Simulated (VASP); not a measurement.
# C in VASP: single point with PBEsol+D3(BJ)

Aim: the single point of C with PBEsol+D3(BJ).

All numbers are computed with VASP 6.6.1; they aren't measurements. Logs are shortened: lines on timing, memory, paths and dates and some standing lists are left out, and cuts for length are marked.

## (1) The cell of the first run

The cell holds a slab with vacuum, 2 atoms: a = 2.458 Å, b = 2.458 Å, c = 22.798 Å, α = 90.00°, β = 90.00°, γ = 120.00°.

## (2) Single point, PBEsol+D3(BJ)

Input file INCAR:

```
SYSTEM = C
PREC = Accurate ; ENCUT = 520
EDIFF = 1E-6 ; ISMEAR = 0
SIGMA = 0.04 ; LREAL = .False.
LASPH = .True. ; NELM = 120
ALGO = Normal ; ISIF = 2
LWAVE = .False. ; LCHARG = .False.
LDIPOL = .True. ; IDIPOL = 3
DIPOL = 0.5 0.5 0.653 ; GGA = PS
IVDW = 12 ; NBANDS = 11
GGA_COMPAT = .False. ; NELMDL = -8
```

Input file KPOINTS:

```
Automatic mesh
0
Gamma
  15 15 1
  0 0 0
```

Input file POSCAR:

```
C
1.0
    2.4583702516      0.0000000000      0.0000000000
   -1.2291851258      2.1290110898      0.0000000000
    0.0000000000      0.0000000000     22.7977792166
C
2
Direct
    1.0000000000      0.0000000000      0.6521661731
    0.3333333333      0.6666666667      0.6532783069
```

Potentials or basis: VASP PAW PBE potentials, release 64 (C).

Launch:

```bash
cat potpaw_PBE.64/C/POTCAR > POTCAR
mpirun -np 1 vasp_std > vasp.out
```

OUTCAR:

```text
SYSTEM = C
   PREC = Accurate
   ENCUT = 520
   EDIFF = 1E-6
   ISMEAR = 0
   LREAL = .False.
   LASPH = .True.
   NELM = 120
   ISIF = 2
   GGA = PS
   IVDW = 12
   NELMDL = -8
 IVDW          = 12

 ion  position               nearest neighbor table
   1  0.000  0.000  0.652-   2 1.42   2 1.42   2 1.42
   2  0.333  0.667  0.653-   1 1.42   1 1.42   1 1.42

  LATTYP: Found a hexagonal cell.
 ALAT       =     2.4583702516
 C/A-ratio  =     9.2735336354

  Lattice vectors:

 A1 = (   2.4583702516,   0.0000000000,   0.0000000000)
 A2 = (  -1.2291851258,   2.1290110898,   0.0000000000)
 A3 = (   0.0000000000,   0.0000000000,  22.7977792166)

Analysis of symmetry for initial positions (statically):
=====================================================================
 Subroutine PRICEL returns:
 Original cell was already a primitive cell.

 Routine SETGRP: Setting up the symmetry group for a
 hexagonal supercell.

 Subroutine GETGRP returns: Found 12 space group operations
 (whereof  6 operations were pure point group operations)
 out of a pool of 24 trial point group operations.

The static configuration has the point symmetry C_3v.
 The point group associated with its full space group is D_3d.

Analysis of symmetry for dynamics (positions and initial velocities):
=====================================================================
 Subroutine PRICEL returns:
 Original cell was already a primitive cell.

 Routine SETGRP: Setting up the symmetry group for a
 hexagonal supercell.

 Subroutine GETGRP returns: Found 12 space group operations
 (whereof  6 operations were pure point group operations)
 out of a pool of 24 trial point group operations.

The dynamic configuration has the point symmetry C_3v.
 The point group associated with its full space group is D_3d.

 Subroutine INISYM returns: Found 12 space group operations
 (whereof  6 operations are pure point group operations),
 and found     1 'primitive' translations

----------------------------------------------------------------------------------------

                                     Primitive cell

  volume of cell :     119.3212

  direct lattice vectors                    reciprocal lattice vectors
     2.458370252  0.000000000  0.000000000     0.406773552  0.234850820  0.000000000
    -1.229185126  2.129011090  0.000000000     0.000000000  0.469701640  0.000000000
     0.000000000  0.000000000 22.797779217     0.000000000  0.000000000  0.043863922

  length of vectors
     2.458370252  2.458370252 22.797779217     0.469701640  0.469701640  0.043863922

  position of ions in fractional coordinates (direct lattice)
     0.000000000  0.000000000  0.652166173
     0.333333333  0.666666667  0.653278307

  ion indices of the primitive-cell ions
   primitive index   ion index
                 1           1
                 2           2

----------------------------------------------------------------------------------------

 KPOINTS: Automatic mesh

Automatic generation of k-mesh.
 Grid dimensions read from file:
 generate k-points for:   15   15    1

 Generating k-lattice:

  Cartesian coordinates                     Fractional coordinates (reciprocal lattice)
     0.027118237  0.015656721  0.000000000     0.066666667  0.000000000  0.000000000
     0.000000000  0.031313443  0.000000000     0.000000000  0.066666667  0.000000000
     0.000000000  0.000000000  0.043863922     0.000000000  0.000000000  1.000000000

  Length of vectors
     0.031313443  0.031313443  0.043863922

  Shift w.r.t. Gamma in fractional coordinates (k-lattice)
     0.000000000  0.000000000  0.000000000

 Subroutine IBZKPT returns following result:
 ===========================================

 Found     27 irreducible k-points:

 Following reciprocal coordinates:
            Coordinates               Weight
  0.000000  0.000000  0.000000      1.000000
  0.066667 -0.000000  0.000000      6.000000
  0.133333 -0.000000  0.000000      6.000000
  0.200000 -0.000000  0.000000      6.000000
  0.266667 -0.000000  0.000000      6.000000
  0.333333 -0.000000  0.000000      6.000000
[... 16 lines left out ...]
  0.333333  0.200000  0.000000     12.000000
  0.400000  0.200000  0.000000      6.000000
 [... further k-points ...]
   k-points           NKPTS =     27   k-points in BZ     NKDIM =     27   number of bands    NBANDS=     11
   number of dos      NEDOS =    301   number of ions     NIONS =      2
   total plane-waves  NPLWV =  58320
   dimension x,y,z NGX =    18 NGY =   18 NGZ =  180
   dimension x,y,z NGXF=    36 NGYF=   36 NGZF=  360
   ions per type =               2
   NGX,Y,Z   is equivalent  to a cutoff of  12.17, 12.17, 13.13 a.u.
   NGXF,Y,Z  is equivalent  to a cutoff of  24.34, 24.34, 26.25 a.u.
 SYSTEM =  C
   PREC   = accura    normal or accurate (medium, high low for compatibility)
   ISTART =      0    job   : 0-new  1-cont  2-samecut
   ICHARG =      2    charge: 1-file 2-atom 10-const
   ISPIN  =      1    spin polarized calculation?
   LNONCOLLINEAR =      F non collinear calculations
   LSORBIT =      F    spin-orbit coupling
   LASPH  =      T    aspherical Exc in radial PAW
   ENCUT  =  520.0 eV  38.22 Ry    6.18 a.u.   4.57  4.57 42.39*2*pi/ulx,y,z
   NELM   =    120;   NELMIN=  2; NELMDL= -8     # of ELM steps
   EDIFF  = 0.1E-05   stopping-criterion for ELM
   LREAL  =      F    real-space projection
   EDIFFG = 0.1E-04   stopping-criterion for IOM
   NSW    =      0    number of steps for IOM
   IBRION =     -1    ionic relax: 0-MD 1-quasi-New 2-CG
   NFREE  =      0    steps in history (QN), initial steepest desc. (CG)
   ISIF   =      2    stress and relaxation
   ISYM   =      2    0-nonsym 1-usesym 2-fastsym
   POTIM  = 0.5000    time-step for ionic-motion
   TEBEG  =    0.0;   TEEND  =   0.0 temperature during run
   PSTRESS=    0.0 pullay stress
   NELECT =       8.0000    total number of electrons
   NUPDOWN=      -1.0000    fix difference up-down
   EMIN   =  10.00;   EMAX   =-10.00  energy-range for DOS
   EFERMI =   0.00;   METHOD = LEGACY
   ISMEAR =     0;   SIGMA  =   0.04  broadening in eV -4-tet -1-fermi 0-gaus
   EFERMI_NEDOS =   21; number of points for ismear=-14 and -15
   IALGO  =     38    algorithm
   IMIX   =      4    mixing-type and parameters
     AMIX     =   0.40;   BMIX     =  1.00
     AMIX_MAG =   1.60;   BMIX_MAG =  1.00
  volume/ion in A,a.u.               =      59.66       402.61
  Fermi-wavevector in a.u.,A,eV,Ry     =   0.665067  1.256795  6.018054  0.442314
  Thomas-Fermi vector in A             =   1.738948
   LORBIT       =      0    0 simple, 1 ext, 2 COOP (PROOUT), +10 PAW based schemes
   GGA     = PS    functional components
   LHFCALC =     F    Hartree Fock is set to
   AEXX    =    0.0000 exact exchange contribution
   IVDW    =    12    specifies the selected vdW correction
   LEPSILON=     F    determine dielectric tensor
   LRPA    =     F    only Hartree local field effects (RPA)
 non-spin polarized calculation
 Gauss-broadening in eV      SIGMA  =   0.04
  energy-cutoff  :      520.00
  volume of cell :      119.32
 maximum number of plane-waves:      3262
   NGX =  9   NGY =  9   NGZ = 85

 dipolmoment           0.000000      0.000000      0.000000 electrons x Angstroem

 number of electron       7.9999998 magnetization

 dipolmoment           0.000000      0.000000     -0.000000 electrons x Angstroem

 Free energy of the ion-electron system (eV)
  ---------------------------------------------------
  ext. energy  EPLUGINS =         0.00000000
  ---------------------------------------------------
  free energy    TOTEN  =       -19.27518224 eV

  energy without entropy =      -19.27478103  energy(sigma->0) =      -19.27498163

 E-fermi :  -2.9790     XC(G=0):  -1.9237

 val. band max:       -2.9790261654   @ k =   0.3333   0.3333   0.0000
 cond. band min:      -2.9790258377   @ k =   0.3333   0.3333   0.0000
 fundamental gap:      0.0000003277
 Fermi energy:        -2.9790260015

 k-point     1 :       0.0000    0.0000    0.0000
  band No.  band energies     occupation
      1     -22.5347      2.00000
      2     -10.6876      2.00000
      3      -5.9746      2.00000
      4      -5.9746      2.00000
      5       0.3943      0.00000
      6       1.1771      0.00000
      7       1.3781      0.00000
      8       2.0385      0.00000
      9       2.4598      0.00000
     10       3.6877      0.00000
     11       4.1225      0.00000

 k-point     2 :       0.0667   -0.0000    0.0000
  band No.  band energies     occupation
      1     -22.4291      2.00000
      2     -10.5609      2.00000
      3      -6.4004      2.00000
      4      -6.2008      2.00000
      5       0.5373      0.00000
      6       1.3228      0.00000
      7       1.5253      0.00000
      8       2.1847      0.00000
      9       2.6056      0.00000
     10       3.8326      0.00000
     11       4.2656      0.00000

 k-point     3 :       0.1333   -0.0000    0.0000
  band No.  band energies     occupation
      1     -22.1128      2.00000
      2     -10.1830      2.00000
      3      -7.5326      2.00000
      4      -6.7732      2.00000
      5       0.9661      0.00000
      6       1.7592      0.00000
      7       1.9668      0.00000
      8       2.6229      0.00000
      9       3.0429      0.00000
     10       4.2671      0.00000
     11       4.6921      0.00000

 k-point     4 :       0.2000   -0.0000    0.0000
  band No.  band energies     occupation
      1     -21.5880      2.00000
      2      -9.5624      2.00000
      3      -9.0853      2.00000
      4      -7.4874      2.00000
      5       1.6795      0.00000
      6       2.4841      0.00000
      7       2.7026      0.00000
      8       3.3513      0.00000
      9       3.7699      0.00000
     10       4.9816      0.00000
     11       5.2104      0.00000

 k-point     5 :       0.2667   -0.0000    0.0000
  band No.  band energies     occupation
      1     -20.8589      2.00000
      2     -10.8290      2.00000
      3      -8.7078      2.00000
      4      -8.1813      2.00000
      5       2.6671      0.00000
      6       3.4497      0.00000
      7       3.7279      0.00000
      8       3.9019      0.00000
      9       4.3982      0.00000
     10       4.7827      0.00000
     11       5.0657      0.00000
[... 211 lines left out ...]
 k-point    21 :       0.2000    0.2000    0.0000
  band No.  band energies     occupation
      1     -19.7308      2.00000
      2     -11.8840      2.00000
      3     -10.4757      2.00000
      4      -7.4093      2.00000
      5       1.9541      0.00000
      6       4.2587      0.00000
      7       5.0639      0.00000
      8       5.3529      0.00000
      9       5.9574      0.00000
     10       6.4015      0.00000
     11       7.5320      0.00000

 k-point    22 :       0.2667    0.2000    0.0000
  band No.  band energies     occupation
      1     -18.7275      2.00000
      2     -13.1763      2.00000
      3     -11.2999      2.00000
      4      -6.3038      2.00000
      5       0.4693      0.00000
      6       5.6631      0.00000
      7       6.4352      0.00000
      8       6.8238      0.00000
      9       7.3697      0.00000
     10       7.8402      0.00000
     11       8.1324      0.00000

 k-point    23 :       0.3333    0.2000    0.0000
  band No.  band energies     occupation
      1     -17.5707      2.00000
      2     -14.6208      2.00000
      3     -11.7236      2.00000
      4      -5.1525      2.00000
      5      -0.9348      0.00000
      6       7.3132      0.00000
      7       7.8117      0.00000
      8       7.9959      0.00000
      9       8.5896      0.00000
     10       8.9311      0.00000
     11       9.5959      0.00000

 k-point    24 :       0.4000    0.2000    0.0000
  band No.  band energies     occupation
      1     -16.6099      2.00000
      2     -15.6937      2.00000
      3     -11.8552      2.00000
      4      -4.4928      2.00000
      5      -1.6839      0.00000
      6       7.9193      0.00000
      7       8.3219      0.00000
      8       9.0705      0.00000
      9       9.2757      0.00000
     10      10.3320      0.00000
     11      10.6391      0.00000

 [... further k-points ...]

------------------------ aborting loop because EDIFF is reached ----------------------------------------

 vacuum level on the upper side and lower side of the slab       (xc-potential included)        -0.010        -0.010

 Edisp (eV)   -0.09823

 E8    (eV) :    -0.0506

  FORCE on cell =-STRESS in cart. coord.  units (eV):
  Direction    XX          YY          ZZ          XY          YZ          ZX
  --------------------------------------------------------------------------------------
  -------------------------------------------------------------------------------------
  Total       0.12355     0.12355    -0.02144     0.00000     0.00000    -0.00000
  in kB       1.65897     1.65897    -0.28787     0.00000     0.00000    -0.00000
  external pressure =        1.01 kB  Pullay stress =        0.00 kB

 VOLUME and BASIS-vectors are now :
 -----------------------------------------------------------------------------
  energy-cutoff  :      520.00
  volume of cell :      119.32
      direct lattice vectors                 reciprocal lattice vectors
     2.458370252  0.000000000  0.000000000     0.406773552  0.234850820  0.000000000
    -1.229185126  2.129011090  0.000000000     0.000000000  0.469701640  0.000000000
     0.000000000  0.000000000 22.797779217     0.000000000  0.000000000  0.043863922

 POSITION                                       TOTAL-FORCE (eV/Angst)
 -----------------------------------------------------------------------------------
      0.00000      0.00000     14.86794        -0.000000      0.000000      0.428816
     -0.00000      1.41934     14.89329         0.000000     -0.000000     -0.428816
 -----------------------------------------------------------------------------------
    total drift:                                0.000000     -0.000000     -0.000002

  FREE ENERGIE OF THE ION-ELECTRON SYSTEM (eV)
  ---------------------------------------------------
  free  energy   TOTEN  =       -19.3734124143 eV

  energy  without entropy=      -19.3730112128  energy(sigma->0) =      -19.37321181

 vacuum level on the upper side and lower side of the slab         1.317         1.317
```

It took 63 s on 1 thread of Intel Xeon 8481C, shared host; peak memory 0.23 GiB.

What came out:

| Item | Value |
| --- | --- |
| Free energy | -19.3734 eV |
| Largest force | 0.429 eV/Å |
| Band gap on the k mesh | zero (filled and empty bands touch) |
| Dispersion energy per atom | -0.049 eV |

Forces on the atoms (eV/Å):
```
C    0.000  0.000  0.429
C    0.000  0.000 -0.429
```

Levels at points of the mesh, in eV from the Fermi level:
| k point | band 1 | band 2 | band 3 | band 4 | band 5 | band 6 | band 7 | band 8 |
| --- | --- | --- | --- | --- | --- | --- | --- | --- |
| (0.00, 0.00, 0.00) | -19.56 | -7.71 | -3.00 | -3.00 | 3.37 | 4.16 | 4.36 | 5.02 |

Caveat: the PAW data sets were made with another functional, which shifts forces and pressure a little.
